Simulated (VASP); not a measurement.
Input of a VASP 6.6.1 run:

INCAR

```
SYSTEM = MnB5
PREC = Accurate
ENCUT = 500
EDIFF = 1E-6
ISMEAR = 0
SIGMA = 0.2
LREAL = .FALSE.
LASPH = .TRUE.
NELM = 200
ALGO = Normal
ISIF = 2
LWAVE = .FALSE.
LCHARG = .FALSE.
ISPIN = 2
MAGMOM = 4 0 0 0 0 0
LORBIT = 11
LMAXMIX = 4
GGA = PE
NBANDS = 27
GGA_COMPAT = .FALSE.
```

File KPOINTS:

```
Automatic mesh
0
G
  5 5 5
  0 0 0
```

Contents of POSCAR:

```
MnB5
1.0
    3.8897204105     -0.0000000027      0.0000000000
   -1.9448602029      3.3685966904      0.0000000000
    0.0000000000      0.0000000000      3.0019645182
Mn B
1 5
Direct
    0.0000000000      0.0000000000      0.0000000000
    0.3333333333      0.6666666667      0.0000000000
    0.6666666667      0.3333333333      0.0000000000
    0.5000000000      0.0000000000      0.5000000000
    0.5000000000      0.5000000000      0.5000000000
    0.0000000000      0.5000000000      0.5000000000
```

Potentials or basis: VASP PAW PBE potentials, release 64 (Mn_pv, B).

Command:

```bash
$ cat potpaw_PBE.64/Mn_pv/POTCAR potpaw_PBE.64/B/POTCAR > POTCAR
$ mpirun -np 1 vasp_std > vasp.out
```

Question: Predict the pressure.

Answer: 0.0 GPa.

Question: Predict the net moment.

Answer: 0.54 μB per cell.

Question: Predict the site moments.

Answer: Mn +0.65; B -0.02, -0.01 (each value once) μB.

Stress tensor (GPa, compression positive):
```
 0.00  0.00  0.00
 0.00  0.00  0.00
 0.00  0.00 -0.10
```

Caveat: the k points lie up to 0.42 Å⁻¹ apart; a cell with one magnetic atom can't hold antiferromagnetic order, which such compounds often take.

Timing: the PBE single point behind this (6 atoms in its input) needed 53 s on one MPI rank of Intel Xeon 8481C. The host was shared, so the time is rough.
